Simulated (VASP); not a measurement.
# Ga2O3 (R-3c) in VASP: single point with LDA

Aim: the single point of Ga2O3 with LDA.

All numbers are computed with VASP 6.6.1; they aren't measurements. Logs are shortened: lines on timing, memory, paths and dates and some standing lists are left out, and cuts for length are marked.

## (1) The cell of the first run

The structure is trigonal, space group R-3c (No. 167). The conventional cell has a = 4.906 Å, b = 4.906 Å, c = 13.140 Å, α = 90.00°, β = 90.00°, γ = 120.00°. Within 2.5 Å of Ga (site symmetry 3) lie 6 O at 1.89 to 2.04 Å. Within 2.8 Å of O (site symmetry 2) lie 4 Ga at 1.89 to 2.04 Å and 8 O at 2.57 to 2.78 Å.

## (2) Single point, LDA (9.13 Å³/atom)

INCAR

```
PREC = Accurate
ENCUT = 1340
EDIFF = 1E-6
ISMEAR = 0
SIGMA = 0.02
LREAL = F
LASPH = T
NELM = 120
ALGO = Normal
ISIF = 2
LWAVE = F
LCHARG = F
NBANDS = 55
GGA_COMPAT = F
```

KPOINTS

```
Automatic mesh
0
Gamma
  6 6 6
```

POSCAR

```
Ga2O3
1.0
    2.4529262627      1.4161976381      4.3798984321
   -2.4529262627      1.4161976381      4.3798984321
    0.0000000000     -2.8323952762      4.3798984321
Ga O
4 6
Direct
    0.8559927052      0.8559927052      0.8559927052
    0.6440072948      0.6440072948      0.6440072948
    0.1440072948      0.1440072948      0.1440072948
    0.3559927052      0.3559927052      0.3559927052
    0.0528424530      0.4471575470      0.7500000000
    0.7500000000      0.0528424530      0.4471575470
    0.4471575470      0.7500000000      0.0528424530
    0.9471575470      0.5528424530      0.2500000000
    0.2500000000      0.9471575470      0.5528424530
    0.5528424530      0.2500000000      0.9471575470
```

Potentials or basis: VASP PAW LDA potentials, release 64 (Ga_d, O_h).

The run is started by

```bash
> cat potpaw_LDA.64/Ga_d/POTCAR potpaw_LDA.64/O_h/POTCAR > POTCAR
> mpirun -np 1 vasp_std > vasp.out
```

OUTCAR:

```text
PREC = Accurate
   ENCUT = 1340
   EDIFF = 1E-6
   ISMEAR = 0
   LREAL = F
   LASPH = T
   NELM = 120
   ISIF = 2

 ion  position               nearest neighbor table
   1  0.856  0.856  0.856-  10 1.89   8 1.89   9 1.89   5 2.04   7 2.04   6 2.04   2 2.79   3 2.89
                             3 2.89   3 2.89
   2  0.644  0.644  0.644-   9 1.89   8 1.89  10 1.89   5 2.04   7 2.04   6 2.04   1 2.79   4 2.89
                             4 2.89   4 2.89
   3  0.144  0.144  0.144-   7 1.89   5 1.89   6 1.89   8 2.04   9 2.04  10 2.04   4 2.79   1 2.89
                             1 2.89   1 2.89
   4  0.356  0.356  0.356-   6 1.89   5 1.89   7 1.89   8 2.04   9 2.04  10 2.04   3 2.79   2 2.89
                             2 2.89   2 2.89
   5  0.053  0.447  0.750-   3 1.89   4 1.89   1 2.04   2 2.04
   6  0.750  0.053  0.447-   4 1.89   3 1.89   1 2.04   2 2.04
   7  0.447  0.750  0.053-   3 1.89   4 1.89   1 2.04   2 2.04
   8  0.947  0.553  0.250-   1 1.89   2 1.89   3 2.04   4 2.04
   9  0.250  0.947  0.553-   2 1.89   1 1.89   3 2.04   4 2.04
  10  0.553  0.250  0.947-   1 1.89   2 1.89   3 2.04   4 2.04

  LATTYP: Found a trigonal (rhomboedric) cell.
 ALAT       =     5.2159345544
 COS(alpha) =     0.5576818966

  Lattice vectors:

 A1 = (   2.4529262627,   1.4161976381,   4.3798984321)
 A2 = (  -2.4529262627,   1.4161976381,   4.3798984321)
 A3 = (   0.0000000000,  -2.8323952762,   4.3798984321)

Analysis of symmetry for initial positions (statically):
=====================================================================
 Subroutine PRICEL returns:
 Original cell was already a primitive cell.

 Routine SETGRP: Setting up the symmetry group for a
 trigonal (rhombohedral) supercell.

 Subroutine GETGRP returns: Found 12 space group operations
 (whereof  6 operations were pure point group operations)
 out of a pool of 12 trial point group operations.

The static configuration has the point symmetry S_6 .
 The point group associated with its full space group is D_3d.

Analysis of symmetry for dynamics (positions and initial velocities):
=====================================================================
 Subroutine PRICEL returns:
 Original cell was already a primitive cell.

 Routine SETGRP: Setting up the symmetry group for a
 trigonal (rhombohedral) supercell.

 Subroutine GETGRP returns: Found 12 space group operations
 (whereof  6 operations were pure point group operations)
 out of a pool of 12 trial point group operations.

The dynamic configuration has the point symmetry S_6 .
 The point group associated with its full space group is D_3d.

 Subroutine INISYM returns: Found 12 space group operations
 (whereof  6 operations are pure point group operations),
 and found     1 'primitive' translations

----------------------------------------------------------------------------------------

                                     Primitive cell

  volume of cell :      91.2901

  direct lattice vectors                    reciprocal lattice vectors
     2.452926263  1.416197638  4.379898432     0.203838170  0.117686022  0.076105266
    -2.452926263  1.416197638  4.379898432    -0.203838170  0.117686022  0.076105266
     0.000000000 -2.832395276  4.379898432     0.000000000 -0.235372044  0.076105266

  length of vectors
     5.215934554  5.215934554  5.215934554     0.247370190  0.247370190  0.247370190

  position of ions in fractional coordinates (direct lattice)
     0.855992705  0.855992705  0.855992705
     0.644007295  0.644007295  0.644007295
     0.144007295  0.144007295  0.144007295
     0.355992705  0.355992705  0.355992705
     0.052842453  0.447157547  0.750000000
     0.750000000  0.052842453  0.447157547
     0.447157547  0.750000000  0.052842453
     0.947157547  0.552842453  0.250000000
     0.250000000  0.947157547  0.552842453
     0.552842453  0.250000000  0.947157547

  ion indices of the primitive-cell ions
   primitive index   ion index
                 1           1
                 2           2
                 3           3
                 4           4
                 5           5
                 6           6
                 7           7
                 8           8
                 9           9
                10          10

----------------------------------------------------------------------------------------

 KPOINTS: Automatic mesh

Automatic generation of k-mesh.
 Grid dimensions read from file:
 generate k-points for:    6    6    6

 Generating k-lattice:

  Cartesian coordinates                     Fractional coordinates (reciprocal lattice)
     0.033973028  0.019614337  0.012684211     0.166666667  0.000000000  0.000000000
    -0.033973028  0.019614337  0.012684211     0.000000000  0.166666667  0.000000000
     0.000000000 -0.039228674  0.012684211     0.000000000  0.000000000  0.166666667

  Length of vectors
     0.041228365  0.041228365  0.041228365

  Shift w.r.t. Gamma in fractional coordinates (k-lattice)
     0.000000000  0.000000000  0.000000000

 Subroutine IBZKPT returns following result:
 ===========================================

 Found     32 irreducible k-points:

 Following reciprocal coordinates:
            Coordinates               Weight
  0.000000  0.000000  0.000000      1.000000
  0.166667 -0.000000  0.000000      6.000000
  0.333333 -0.000000  0.000000      6.000000
  0.500000 -0.000000  0.000000      3.000000
  0.166667  0.166667  0.000000      6.000000
  0.333333  0.166667  0.000000     12.000000
[... 16 lines left out ...]
  0.500000  0.500000  0.166667      6.000000
 -0.333333  0.500000  0.166667     12.000000
 [... further k-points ...]
   k-points           NKPTS =     32   k-points in BZ     NKDIM =     32   number of bands    NBANDS=     55
   number of dos      NEDOS =    301   number of ions     NIONS =     10
   total plane-waves  NPLWV = 262144
   dimension x,y,z NGX =    64 NGY =   64 NGZ =   64
   dimension x,y,z NGXF=   128 NGYF=  128 NGZF=  128
   ions per type =               4   6
   NGX,Y,Z   is equivalent  to a cutoff of  20.40, 20.40, 20.40 a.u.
   NGXF,Y,Z  is equivalent  to a cutoff of  40.80, 40.80, 40.80 a.u.
 SYSTEM =  unknown system
   PREC   = accura    normal or accurate (medium, high low for compatibility)
   ISTART =      0    job   : 0-new  1-cont  2-samecut
   ICHARG =      2    charge: 1-file 2-atom 10-const
   ISPIN  =      1    spin polarized calculation?
   LNONCOLLINEAR =      F non collinear calculations
   LSORBIT =      F    spin-orbit coupling
   LASPH  =      T    aspherical Exc in radial PAW
   ENCUT  = 1340.0 eV  98.49 Ry    9.92 a.u.  15.57 15.57 15.57*2*pi/ulx,y,z
   NELM   =    120;   NELMIN=  2; NELMDL= -5     # of ELM steps
   EDIFF  = 0.1E-05   stopping-criterion for ELM
   LREAL  =      F    real-space projection
   EDIFFG = 0.1E-04   stopping-criterion for IOM
   NSW    =      0    number of steps for IOM
   IBRION =     -1    ionic relax: 0-MD 1-quasi-New 2-CG
   NFREE  =      0    steps in history (QN), initial steepest desc. (CG)
   ISIF   =      2    stress and relaxation
   ISYM   =      2    0-nonsym 1-usesym 2-fastsym
   POTIM  = 0.5000    time-step for ionic-motion
   TEBEG  =    0.0;   TEEND  =   0.0 temperature during run
   PSTRESS=    0.0 pullay stress
   NELECT =      88.0000    total number of electrons
   NUPDOWN=      -1.0000    fix difference up-down
   EMIN   =  10.00;   EMAX   =-10.00  energy-range for DOS
   EFERMI =   0.00;   METHOD = LEGACY
   ISMEAR =     0;   SIGMA  =   0.02  broadening in eV -4-tet -1-fermi 0-gaus
   EFERMI_NEDOS =   21; number of points for ismear=-14 and -15
   IALGO  =     38    algorithm
   IMIX   =      4    mixing-type and parameters
     AMIX     =   0.40;   BMIX     =  1.00
     AMIX_MAG =   1.60;   BMIX_MAG =  1.00
  volume/ion in A,a.u.               =       9.13        61.61
  Fermi-wavevector in a.u.,A,eV,Ry     =   1.617190  3.056047 35.583385  2.615305
  Thomas-Fermi vector in A             =   2.711655
   LORBIT       =      0    0 simple, 1 ext, 2 COOP (PROOUT), +10 PAW based schemes
   GGA     = CA    functional components
   LHFCALC =     F    Hartree Fock is set to
   AEXX    =    0.0000 exact exchange contribution
   IVDW    =     0    specifies the selected vdW correction
   LEPSILON=     F    determine dielectric tensor
   LRPA    =     F    only Hartree local field effects (RPA)
 non-spin polarized calculation
 Gauss-broadening in eV      SIGMA  =   0.02
  energy-cutoff  :     1340.00
  volume of cell :       91.29
 maximum number of plane-waves:     10202
 NGX is ok and might be reduce to    64

 number of electron      88.0000004 magnetization

 Free energy of the ion-electron system (eV)
  ---------------------------------------------------
  ext. energy  EPLUGINS =         0.00000000
  ---------------------------------------------------
  free energy    TOTEN  =       -68.22838727 eV

  energy without entropy =      -68.22838727  energy(sigma->0) =      -68.22838727

 E-fermi :   5.5634     XC(G=0): -13.0805

 val. band max:        5.4089227728   @ k =  -0.1667   0.1667   0.0000
 cond. band min:       8.8059015187   @ k =   0.0000   0.0000   0.0000
 fundamental gap:      3.3969787459
 Fermi energy:         5.5634233338

 k-point     1 :       0.0000    0.0000    0.0000
  band No.  band energies     occupation
      1     -13.8691      2.00000
      2     -11.5710      2.00000
      3     -11.5710      2.00000
      4     -11.5023      2.00000
      5     -11.4947      2.00000
      6     -11.4947      2.00000
[... 47 lines left out ...]
     54      16.7481      0.00000
     55      18.1601      0.00000

 k-point     2 :       0.1667   -0.0000    0.0000
  band No.  band energies     occupation
      1     -13.7275      2.00000
      2     -11.7074      2.00000
      3     -11.5813      2.00000
      4     -11.5752      2.00000
      5     -11.5104      2.00000
      6     -11.4721      2.00000
[... 47 lines left out ...]
     54      17.3497      0.00000
     55      17.9501      0.00000

 k-point     3 :       0.3333   -0.0000    0.0000
  band No.  band energies     occupation
      1     -13.3287      2.00000
      2     -12.1557      2.00000
      3     -11.6182      2.00000
      4     -11.5999      2.00000
      5     -11.5258      2.00000
      6     -11.4938      2.00000
[... 1152 lines left out ...]
 k-point    23 :       0.5000    0.5000    0.1667
  band No.  band energies     occupation
      1     -12.9075      2.00000
      2     -12.2395      2.00000
      3     -11.8959      2.00000
      4     -11.6855      2.00000
      5     -11.5990      2.00000
      6     -11.5173      2.00000
[... 47 lines left out ...]
     54      17.7858      0.00000
     55      17.9671      0.00000

 k-point    24 :      -0.3333    0.5000    0.1667
  band No.  band energies     occupation
      1     -12.6840      2.00000
      2     -12.3225      2.00000
      3     -11.9775      2.00000
      4     -11.8262      2.00000
      5     -11.5465      2.00000
      6     -11.5029      2.00000
[... 47 lines left out ...]
     54      17.6576      0.00000
     55      18.0071      0.00000

 [... further k-points ...]

------------------------ aborting loop because EDIFF is reached ----------------------------------------

  FORCE on cell =-STRESS in cart. coord.  units (eV):
  Direction    XX          YY          ZZ          XY          YZ          ZX
  --------------------------------------------------------------------------------------
  -------------------------------------------------------------------------------------
  Total        5.6378844      5.6378844      5.3127036      0.0000000     -0.0000000      0.0000000
  in kB       98.9471077     98.9471077     93.2400551      0.0000000     -0.0000000      0.0000000
  external PRESSURE =      97.0447568 kB  Pullay stress =       0.0000000 kB

 VOLUME and BASIS-vectors are now :
 -----------------------------------------------------------------------------
  energy-cutoff  :     1340.00
  volume of cell :       91.29
      direct lattice vectors                 reciprocal lattice vectors
     2.452926263  1.416197638  4.379898432     0.203838170  0.117686022  0.076105266
    -2.452926263  1.416197638  4.379898432    -0.203838170  0.117686022  0.076105266
     0.000000000 -2.832395276  4.379898432     0.000000000 -0.235372044  0.076105266

 POSITION                                       TOTAL-FORCE (eV/Angst)
 -----------------------------------------------------------------------------------
      0.00000      0.00000     11.24748        -0.000000      0.000000     -0.017120
      0.00000      0.00000      8.46206        -0.000000      0.000000      0.017120
      0.00000      0.00000      1.89221        -0.000000      0.000000      0.017120
      0.00000      0.00000      4.67764        -0.000000      0.000000     -0.017120
     -0.96723     -1.41620      5.47487        -0.032390      0.000000     -0.000000
      1.71008     -0.12954      5.47487         0.016195     -0.028050     -0.000000
     -0.74285      1.54574      5.47487         0.016195      0.028050     -0.000000
      0.96723      1.41620      7.66482         0.032390      0.000000     -0.000000
     -1.71008      0.12954      7.66482        -0.016195      0.028050     -0.000000
      0.74285     -1.54574      7.66482        -0.016195     -0.028050     -0.000000
 -----------------------------------------------------------------------------------
    total drift:                               -0.000000      0.000000     -0.000000

  FREE ENERGIE OF THE ION-ELECTRON SYSTEM (eV)
  ---------------------------------------------------
  free  energy   TOTEN  =       -68.2283872739 eV

  energy  without entropy=      -68.2283872739  energy(sigma->0) =      -68.22838727
```

Run time: 25 min. Hardware: 1 thread of Intel Xeon Platinum 8259CL at 2.50GHz (Skylake/Cascade Lake), shared host; peak memory 0.73 GiB.

What came out:

| Item | Value |
| --- | --- |
| Free energy | -68.2284 eV |
| Pressure | 9.7 GPa |
| Largest force | 0.032 eV/Å |
| Band gap on the k mesh | 3.40 eV (least direct gap 3.70 eV) |

Forces on the atoms (eV/Å):
```
Ga   0.000  0.000 -0.017
Ga   0.000  0.000  0.017
Ga   0.000  0.000  0.017
Ga   0.000  0.000 -0.017
O   -0.032  0.000  0.000
O    0.016 -0.028  0.000
O    0.016  0.028  0.000
O    0.032  0.000  0.000
O   -0.016  0.028  0.000
O   -0.016 -0.028  0.000
```

Stress tensor (GPa, compression positive):
```
9.89 0.00 0.00
0.00 9.89 0.00
0.00 0.00 9.32
```

Caveat: the cell stands under pressure. A k mesh can miss the band edges.
